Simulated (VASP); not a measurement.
# Ti2SnTe2 (P-6m2) in VASP: further runs

Runs on Ti2SnTe2. Level: PBE. Tasks: single point, relaxation of shape and atoms at fixed volume.

Everything below comes from runs of VASP 6.6.1. Logs are shortened: lines on timing, memory, paths and dates and some standing lists are left out, and cuts for length are marked.

### Step 1. The cell of the first run

Symmetry: P-6m2, No. 187, hexagonal system. The conventional cell has a = 4.193 Å, b = 4.193 Å, c = 8.715 Å, α = 90.00°, β = 90.00°, γ = 120.00°. Within 3.6 Å of Ti (site symmetry 3m) lie 3 Te at 2.73 Å and 3 Sn at 2.85 Å and 1 Ti at 2.99 Å. Within 3.7 Å of Sn (site symmetry -6m2) lie 6 Ti at 2.85 Å and 6 Te at 3.68 Å. Te (site symmetry 3m) has 3 Ti at 2.73 Å and 1 Te at 3.18 Å and 3 Sn at 3.68 Å within 3.7 Å.

The cell was generated, and may not be a known phase.

### Step 2. Single point, PBE

The input, INCAR:

```
  PREC = Accurate
  ENCUT = 500
  EDIFF = 1E-6
  ISMEAR = 0
  SIGMA = 0.1
  LREAL = False
  LASPH = True
  NELM = 120
  ALGO = Normal
  ISIF = 2
  LWAVE = False
  LCHARG = False
  GGA = PE
  NBANDS = 33
  GGA_COMPAT = False
```

The input, KPOINTS:

```
regular mesh
0
Gamma
  6 6 2
```

The input, POSCAR:

```
Ti2SnTe2
1.0
    4.1925043714      0.0000000000      0.0000000000
   -2.0962521857      3.6308152911      0.0000000000
    0.0000000000      0.0000000000      8.7148631480
Ti Sn Te
2 1 2
Direct
    0.0000000000      0.0000000000      0.1717964929
    0.0000000000      0.0000000000      0.8282035071
    0.6666666667      0.3333333333      0.0000000000
    0.3333333333      0.6666666667      0.3177973241
    0.3333333333      0.6666666667      0.6822026759
```

Potentials or basis: VASP PAW PBE potentials, release 64 (Ti_sv, Sn_d, Te).

The run is started by

```
$ cat potpaw_PBE.64/Ti_sv/POTCAR potpaw_PBE.64/Sn_d/POTCAR potpaw_PBE.64/Te/POTCAR > POTCAR
$ mpirun -np 1 vasp_std > vasp.out
```

OUTCAR:

```text
PREC = Accurate
   ENCUT = 500
   EDIFF = 1E-6
   ISMEAR = 0
   LREAL = False
   LASPH = True
   NELM = 120
   ISIF = 2
   GGA = PE

 ion  position               nearest neighbor table
   1  0.000  0.000  0.172-   4 2.73   4 2.73   4 2.73   3 2.85   3 2.85   3 2.85
   2  0.000  0.000  0.828-   5 2.73   5 2.73   5 2.73   3 2.85   3 2.85   3 2.85
   3  0.667  0.333  0.000-   1 2.85   2 2.85   1 2.85   2 2.85   1 2.85   2 2.85   4 3.68   5 3.68
                             4 3.68   5 3.68   4 3.68   5 3.68
   4  0.333  0.667  0.318-   1 2.73   1 2.73   1 2.73   5 3.18   3 3.68   3 3.68   3 3.68
   5  0.333  0.667  0.682-   2 2.73   2 2.73   2 2.73   4 3.18   3 3.68   3 3.68   3 3.68

  LATTYP: Found a hexagonal cell.
 ALAT       =     4.1925043714
 C/A-ratio  =     2.0786771762

  Lattice vectors:

 A1 = (   4.1925043714,   0.0000000000,   0.0000000000)
 A2 = (  -2.0962521857,   3.6308152911,   0.0000000000)
 A3 = (   0.0000000000,   0.0000000000,   8.7148631480)

Analysis of symmetry for initial positions (statically):
=====================================================================
 Subroutine PRICEL returns:
 Original cell was already a primitive cell.

 Routine SETGRP: Setting up the symmetry group for a
 hexagonal supercell.

 Subroutine GETGRP returns: Found 12 space group operations
 (whereof 12 operations were pure point group operations)
 out of a pool of 24 trial point group operations.

The static configuration has the point symmetry D_3h.

Analysis of symmetry for dynamics (positions and initial velocities):
=====================================================================
 Subroutine PRICEL returns:
 Original cell was already a primitive cell.

 Routine SETGRP: Setting up the symmetry group for a
 hexagonal supercell.

 Subroutine GETGRP returns: Found 12 space group operations
 (whereof 12 operations were pure point group operations)
 out of a pool of 24 trial point group operations.

The dynamic configuration has the point symmetry D_3h.

 Subroutine INISYM returns: Found 12 space group operations
 (whereof 12 operations are pure point group operations),
 and found     1 'primitive' translations

----------------------------------------------------------------------------------------

                                     Primitive cell

  volume of cell :     132.6595

  direct lattice vectors                    reciprocal lattice vectors
     4.192504371  0.000000000  0.000000000     0.238520920  0.137710117  0.000000000
    -2.096252186  3.630815291  0.000000000     0.000000000  0.275420235  0.000000000
     0.000000000  0.000000000  8.714863148     0.000000000  0.000000000  0.114746495

  length of vectors
     4.192504371  4.192504371  8.714863148     0.275420235  0.275420235  0.114746495

  position of ions in fractional coordinates (direct lattice)
     0.000000000  0.000000000  0.171796493
     0.000000000  0.000000000  0.828203507
     0.666666667  0.333333333  0.000000000
     0.333333333  0.666666667  0.317797324
     0.333333333  0.666666667  0.682202676

  ion indices of the primitive-cell ions
   primitive index   ion index
                 1           1
                 2           2
                 3           3
                 4           4
                 5           5

----------------------------------------------------------------------------------------

 KPOINTS: regular mesh

Automatic generation of k-mesh.
 Grid dimensions read from file:
 generate k-points for:    6    6    2

 Generating k-lattice:

  Cartesian coordinates                     Fractional coordinates (reciprocal lattice)
     0.039753487  0.022951686  0.000000000     0.166666667  0.000000000  0.000000000
     0.000000000  0.045903372  0.000000000     0.000000000  0.166666667  0.000000000
     0.000000000  0.000000000  0.057373247     0.000000000  0.000000000  0.500000000

  Length of vectors
     0.045903372  0.045903372  0.057373247

  Shift w.r.t. Gamma in fractional coordinates (k-lattice)
     0.000000000  0.000000000  0.000000000

 Subroutine IBZKPT returns following result:
 ===========================================

 Found     14 irreducible k-points:

 Following reciprocal coordinates:
            Coordinates               Weight
  0.000000  0.000000  0.000000      1.000000
  0.166667  0.000000  0.000000      6.000000
  0.333333  0.000000  0.000000      6.000000
  0.500000  0.000000  0.000000      3.000000
  0.166667  0.166667  0.000000      6.000000
  0.333333  0.166667  0.000000     12.000000
  0.333333  0.333333  0.000000      2.000000
  0.000000  0.000000  0.500000      1.000000
  0.166667  0.000000  0.500000      6.000000
  0.333333  0.000000  0.500000      6.000000
  0.500000  0.000000  0.500000      3.000000
  0.166667  0.166667  0.500000      6.000000
  0.333333  0.166667  0.500000     12.000000
  0.333333  0.333333  0.500000      2.000000
   k-points           NKPTS =     14   k-points in BZ     NKDIM =     14   number of bands    NBANDS=     33
   number of dos      NEDOS =    301   number of ions     NIONS =      5
   total plane-waves  NPLWV =  65536
   dimension x,y,z NGX =    32 NGY =   32 NGZ =   64
   dimension x,y,z NGXF=    64 NGYF=   64 NGZF=  128
   ions per type =               2   1   2
   NGX,Y,Z   is equivalent  to a cutoff of  12.69, 12.69, 12.21 a.u.
   NGXF,Y,Z  is equivalent  to a cutoff of  25.38, 25.38, 24.42 a.u.
 SYSTEM =  unknown system
   PREC   = accura    normal or accurate (medium, high low for compatibility)
   ISTART =      0    job   : 0-new  1-cont  2-samecut
   ICHARG =      2    charge: 1-file 2-atom 10-const
   ISPIN  =      1    spin polarized calculation?
   LNONCOLLINEAR =      F non collinear calculations
   LSORBIT =      F    spin-orbit coupling
   LASPH  =      T    aspherical Exc in radial PAW
   ENCUT  =  500.0 eV  36.75 Ry    6.06 a.u.   7.64  7.64 15.89*2*pi/ulx,y,z
   NELM   =    120;   NELMIN=  2; NELMDL= -5     # of ELM steps
   EDIFF  = 0.1E-05   stopping-criterion for ELM
   LREAL  =      F    real-space projection
   EDIFFG = 0.1E-04   stopping-criterion for IOM
   NSW    =      0    number of steps for IOM
   IBRION =     -1    ionic relax: 0-MD 1-quasi-New 2-CG
   NFREE  =      0    steps in history (QN), initial steepest desc. (CG)
   ISIF   =      2    stress and relaxation
   ISYM   =      2    0-nonsym 1-usesym 2-fastsym
   POTIM  = 0.5000    time-step for ionic-motion
   TEBEG  =    0.0;   TEEND  =   0.0 temperature during run
   PSTRESS=    0.0 pullay stress
   NELECT =      50.0000    total number of electrons
   NUPDOWN=      -1.0000    fix difference up-down
   EMIN   =  10.00;   EMAX   =-10.00  energy-range for DOS
   EFERMI =   0.00;   METHOD = LEGACY
   ISMEAR =     0;   SIGMA  =   0.10  broadening in eV -4-tet -1-fermi 0-gaus
   EFERMI_NEDOS =   21; number of points for ismear=-14 and -15
   IALGO  =     38    algorithm
   IMIX   =      4    mixing-type and parameters
     AMIX     =   0.40;   BMIX     =  1.00
     AMIX_MAG =   1.60;   BMIX_MAG =  1.00
  volume/ion in A,a.u.               =      26.53       179.05
  Fermi-wavevector in a.u.,A,eV,Ry     =   1.182548  2.234692 19.026654  1.398420
  Thomas-Fermi vector in A             =   2.318800
   LORBIT       =      0    0 simple, 1 ext, 2 COOP (PROOUT), +10 PAW based schemes
   GGA     = PE    functional components
   LHFCALC =     F    Hartree Fock is set to
   AEXX    =    0.0000 exact exchange contribution
   IVDW    =     0    specifies the selected vdW correction
   LEPSILON=     F    determine dielectric tensor
   LRPA    =     F    only Hartree local field effects (RPA)
 non-spin polarized calculation
 Gauss-broadening in eV      SIGMA  =   0.10
  energy-cutoff  :      500.00
  volume of cell :      132.66
 maximum number of plane-waves:      3397
 NGX is ok and might be reduce to    32

 number of electron      50.0000007 magnetization

 Free energy of the ion-electron system (eV)
  ---------------------------------------------------
  ext. energy  EPLUGINS =         0.00000000
  ---------------------------------------------------
  free energy    TOTEN  =       -27.75868049 eV

  energy without entropy =      -27.73489966  energy(sigma->0) =      -27.74679008

 E-fermi :   6.7259     XC(G=0):  -9.7395

 val. band max:        6.6471716131   @ k =   0.1667   0.1667   0.0000
 cond. band min:       6.7385792129   @ k =   0.3333   0.1667   0.0000
 fundamental gap:      0.0914075997
 Fermi energy:         6.7259162092

 k-point     1 :       0.0000    0.0000    0.0000
  band No.  band energies     occupation
      1     -50.6225      2.00000
      2     -50.6086      2.00000
      3     -26.9439      2.00000
      4     -26.9439      2.00000
      5     -26.9292      2.00000
      6     -26.9292      2.00000
[... 25 lines left out ...]
     32       9.4568      0.00000
     33       9.4568      0.00000

 k-point     2 :       0.1667    0.0000    0.0000
  band No.  band energies     occupation
      1     -50.6223      2.00000
      2     -50.6084      2.00000
      3     -26.9479      2.00000
      4     -26.9447      2.00000
      5     -26.9329      2.00000
      6     -26.9302      2.00000
[... 25 lines left out ...]
     32       9.3177      0.00000
     33       9.6227      0.00000

 k-point     3 :       0.3333    0.0000    0.0000
  band No.  band energies     occupation
      1     -50.6219      2.00000
      2     -50.6080      2.00000
      3     -26.9559      2.00000
      4     -26.9463      2.00000
      5     -26.9401      2.00000
      6     -26.9321      2.00000
[... 25 lines left out ...]
     32       8.9886      0.00000
     33       9.2295      0.00000

 k-point     4 :       0.5000    0.0000    0.0000
  band No.  band energies     occupation
      1     -50.6217      2.00000
      2     -50.6078      2.00000
      3     -26.9599      2.00000
      4     -26.9471      2.00000
      5     -26.9438      2.00000
      6     -26.9330      2.00000
[... 25 lines left out ...]
     32       8.7709      0.00000
     33       9.5995      0.00000

 k-point     5 :       0.1667    0.1667    0.0000
  band No.  band energies     occupation
      1     -50.6220      2.00000
      2     -50.6081      2.00000
      3     -26.9532      2.00000
      4     -26.9467      2.00000
      5     -26.9378      2.00000
      6     -26.9322      2.00000
[... 244 lines left out ...]
 k-point    12 :       0.1667    0.1667    0.5000
  band No.  band energies     occupation
      1     -50.6220      2.00000
      2     -50.6081      2.00000
      3     -26.9531      2.00000
      4     -26.9466      2.00000
      5     -26.9378      2.00000
      6     -26.9322      2.00000
[... 25 lines left out ...]
     32       8.6872      0.00000
     33       9.9287      0.00000

 k-point    13 :       0.3333    0.1667    0.5000
  band No.  band energies     occupation
      1     -50.6217      2.00000
      2     -50.6078      2.00000
      3     -26.9578      2.00000
      4     -26.9491      2.00000
      5     -26.9423      2.00000
      6     -26.9345      2.00000
[... 25 lines left out ...]
     32       8.5480      0.00000
     33       9.7805      0.00000

 k-point    14 :       0.3333    0.3333    0.5000
  band No.  band energies     occupation
      1     -50.6216      2.00000
      2     -50.6077      2.00000
      3     -26.9560      2.00000
      4     -26.9533      2.00000
      5     -26.9421      2.00000
      6     -26.9370      2.00000
[... 25 lines left out ...]
     32       8.2247      0.00000
     33       9.4540      0.00000

------------------------ aborting loop because EDIFF is reached ----------------------------------------

  FORCE on cell =-STRESS in cart. coord.  units (eV):
  Direction    XX          YY          ZZ          XY          YZ          ZX
  --------------------------------------------------------------------------------------
  -------------------------------------------------------------------------------------
  Total       -0.0333599     -0.0333599      5.4316463      0.0000000      0.0000000     -0.0000000
  in kB       -0.4028997     -0.4028997     65.5999963      0.0000000      0.0000000     -0.0000000
  external PRESSURE =      21.5980656 kB  Pullay stress =       0.0000000 kB

 VOLUME and BASIS-vectors are now :
 -----------------------------------------------------------------------------
  energy-cutoff  :      500.00
  volume of cell :      132.66
      direct lattice vectors                 reciprocal lattice vectors
     4.192504371  0.000000000  0.000000000     0.238520920  0.137710117  0.000000000
    -2.096252186  3.630815291  0.000000000     0.000000000  0.275420235  0.000000000
     0.000000000  0.000000000  8.714863148     0.000000000  0.000000000  0.114746495

 POSITION                                       TOTAL-FORCE (eV/Angst)
 -----------------------------------------------------------------------------------
      0.00000      0.00000      1.49718         0.000000      0.000000      0.013139
      0.00000      0.00000      7.21768        -0.000000      0.000000     -0.013139
      2.09625      1.21027      0.00000        -0.000000      0.000000      0.000000
     -0.00000      2.42054      2.76956         0.000000     -0.000000      0.034062
     -0.00000      2.42054      5.94530         0.000000     -0.000000     -0.034062
 -----------------------------------------------------------------------------------
    total drift:                               -0.000000      0.000000     -0.000000

  FREE ENERGIE OF THE ION-ELECTRON SYSTEM (eV)
  ---------------------------------------------------
  free  energy   TOTEN  =       -27.7586804923 eV

  energy  without entropy=      -27.7348996590  energy(sigma->0) =      -27.74679008
```

Wall time 1.7 min (1 thread of Intel Xeon (Emerald Rapids), shared host); peak memory 0.27 GiB.

What came out:

- Free energy: -27.7587 eV
- Pressure: 2.2 GPa
- Largest force: 0.034 eV/Å
- Band gap on the k mesh: zero (bands 25 and 26 overlap by 0.97 eV)

Forces in eV/Å, atoms in the order of the input:
```
Ti   0.000  0.000  0.013
Ti   0.000  0.000 -0.013
Sn   0.000  0.000  0.000
Te   0.000  0.000  0.034
Te   0.000  0.000 -0.034
```

Stress tensor (GPa, compression positive):
```
-0.04  0.00  0.00
 0.00 -0.04  0.00
 0.00  0.00  6.56
```

Levels at points of the mesh, in eV from the Fermi level:
| k point | band 21 | band 22 | band 23 | band 24 | band 25 | band 26 | band 27 | band 28 | band 29 | band 30 |
| --- | --- | --- | --- | --- | --- | --- | --- | --- | --- | --- |
| (0.00, 0.00, 0.00) | -2.11 | -2.11 | 0.04 | 0.04 | 0.21 | 0.67 | 0.67 | 0.72 | 0.72 | 2.02 |
| (0.50, 0.00, 0.00) | -2.15 | -1.86 | -1.15 | -1.14 | -0.82 | -0.36 | 0.59 | 0.62 | 0.85 | 1.03 |
| (0.00, 0.00, 0.50) | -2.37 | -1.30 | 0.05 | 0.05 | 0.60 | 0.67 | 0.67 | 1.10 | 1.10 | 1.48 |
| (0.50, 0.00, 0.50) | -2.53 | -2.20 | -1.22 | -1.12 | -1.04 | 0.62 | 0.64 | 0.81 | 0.83 | 0.89 |

Caveat: the k points lie up to 0.36 Å⁻¹ apart, too coarse for converged energies and pressures of a metal; spin-orbit coupling is left out, which moves the levels of the heavy elements.

(Part 1 of 2 ends here.)

The gap in the log of VASP goes by the Fermi energy; the results here count the filled bands.